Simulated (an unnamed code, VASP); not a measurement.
**One calculation of BaRu3, two programs**

```
CELL_PARAMETERS angstrom
-2.21044 2.21044 3.65059
2.21044 -2.21044 3.65059
2.21044 2.21044 -3.65059
ATOMIC_POSITIONS crystal
Ba 0.00000 0.00000 0.00000
Ru 0.50000 0.50000 0.00000
Ru 0.25000 0.75000 0.50000
Ru 0.75000 0.25000 0.50000
```

Alike in both runs: functional PBE; k mesh 14 × 14 × 14; occupations gaussian, width 0.1 eV; no spin polarisation.

The unnamed code relaxed the structure, and its values are those at the end. VASP's run is a single point on that final structure, the one shown.

|  | VASP | unnamed code |
| --- | --- | --- |
| version | VASP 6.6.1 | unnamed code |
| potentials or method | VASP PAW PBE potentials, release 64 (Ba_sv, Ru_sv) | scalar-relativistic, plane waves, PAW |
| plane-wave cutoff (eV) | 560 | 420 |
| valence electrons in the cell | 58 | 58 |

```csv
,VASP,unnamed code,unnamed code less VASP
gap on the k mesh at the Fermi level (eV),none,none,-
pressure (GPa),3.8,0.0,-3.76
```

A gap of «none» marks a metal or a gap that the smearing closes. With one functional, cell and mesh, what is left measures potentials, basis and numerics.

Spin-orbit coupling is off throughout.

How long it took:

- unnamed code: 210 s of wall time on 1 thread of an Arm Neoverse V1, started by `dft run input.yaml --threads 1 --pin off --max-ram 2560MiB --backend cpu --events-out ev --progress --plain --runs-dir out`.

Each run was timed once on a shared host, so it is rough. The unnamed code's time covers its whole relaxation, of 5 steps. The unnamed code was a development build.
